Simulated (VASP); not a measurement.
Write the native input for VASP 6.6.1 that does the following.

```yaml
Task: single point
Functional: PBE
Potentials_or_basis: VASP PAW PBE potentials, release 64 (Cs_sv, Ta_pv)
Cutoff: 520 eV
k_mesh: 8 × 8 × 8
Occupations: gaussian, width 0.1 eV
Spin: no spin polarisation
Dipole_correction: no
Further_INCAR_settings: ALGO = Fast; EDIFF = 1e-06; NBANDS = 38
```

The structure of Cs2Ta lies in POSCAR:

```
Cs2Ta
1.0
    0.0000000000      4.8987137168      4.8987137168
    4.8987137168      0.0000000000      4.8987137168
    4.8987137168      4.8987137168      0.0000000000
Cs Ta
4 2
Direct
    0.6250000000      0.6250000000      0.6250000000
    0.1250000000      0.6250000000      0.6250000000
    0.6250000000      0.6250000000      0.1250000000
    0.6250000000      0.1250000000      0.6250000000
    0.0000000000      0.0000000000      0.0000000000
    0.2500000000      0.2500000000      0.2500000000
```

The input as run:

INCAR

```
SYSTEM = Cs2Ta
PREC = Accurate
ENCUT = 520
EDIFF = 1E-6
ISMEAR = 0
SIGMA = 0.1
LREAL = .False.
LASPH = .True.
NELM = 60
ALGO = Fast
ISIF = 2
LWAVE = .False.
LCHARG = .False.
GGA = PE
NBANDS = 38
```

KPOINTS

```
regular mesh
0
Gamma
  8 8 8
  0 0 0
```

Potentials or basis: VASP PAW PBE potentials, release 64 (Cs_sv, Ta_pv).

Command:

```console
$ cat potpaw_PBE.64/Cs_sv/POTCAR potpaw_PBE.64/Ta_pv/POTCAR > POTCAR
$ mpirun -np 1 vasp_std > vasp.out
```

It gave:

```json
{
  "Pressure": "0.2 GPa",
  "Band gap on the k mesh": "zero (bands 29 and 30 overlap by 0.36 eV)"
}
```

Caveat: spin-orbit coupling is left out, which moves the levels of the heavy elements.

Wall time 17 min on 1 thread of Intel Xeon 8259CL, on a shared host, peak memory 0.49 GiB.
